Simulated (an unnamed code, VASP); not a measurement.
## Two plane-wave programs on Si

```
CELL_PARAMETERS angstrom
2.65107 0.00000 0.00000
-1.32553 2.29589 0.00000
0.00000 0.00000 4.54174
ATOMIC_POSITIONS crystal
Si 0.06122 0.47988 0.25000
Si 0.93878 0.52012 0.75000
```

Change from the starting cell: atom 1 moved 0.75 Å; relaxed back.

Alike in both runs: functional LDA; k mesh 12 × 12 × 8; occupations gaussian, width 0.15 eV; no spin polarisation.

The unnamed code relaxed the structure, and its values are those at the end. VASP's run is a single point on that final structure, the one shown.

```csv
,VASP,unnamed code
version,VASP 6.6.1,unnamed code
potentials or method,"VASP PAW LDA potentials, release 64 (Si)","scalar-relativistic, plane waves, PAW"
plane-wave cutoff (eV),520,420
valence electrons in the cell,8,8
```

VASP gave:

| Item | Value |
| --- | --- |
| gap on the k mesh at the Fermi level (eV) | none |
| pressure (GPa) | 8.7 |

Q: What did the unnamed code give for the same quantities?

A: gap on the k mesh at the Fermi level (eV): none; pressure (GPa): 8.6.

LDA's correlation is that of Perdew and Zunger in VASP and of Perdew and Wang (1992) in the unnamed code. A gap of «none» marks a metal or a gap that the smearing closes. The unnamed code's warnings: stress scf threshold loose.

Cost of the runs:

- unnamed code: 31 s of wall time on 2 threads of an Arm Neoverse V2, started by `dft run input.yaml --threads 2 --pin off --max-ram 5120MiB --backend cpu --events-out ev --progress --plain --runs-dir out`.

Each run was timed once on a host shared with other jobs, which can slow it. The unnamed code's time covers its whole relaxation, of 9 steps. The unnamed code was a development build. These times show the scale of the cost.
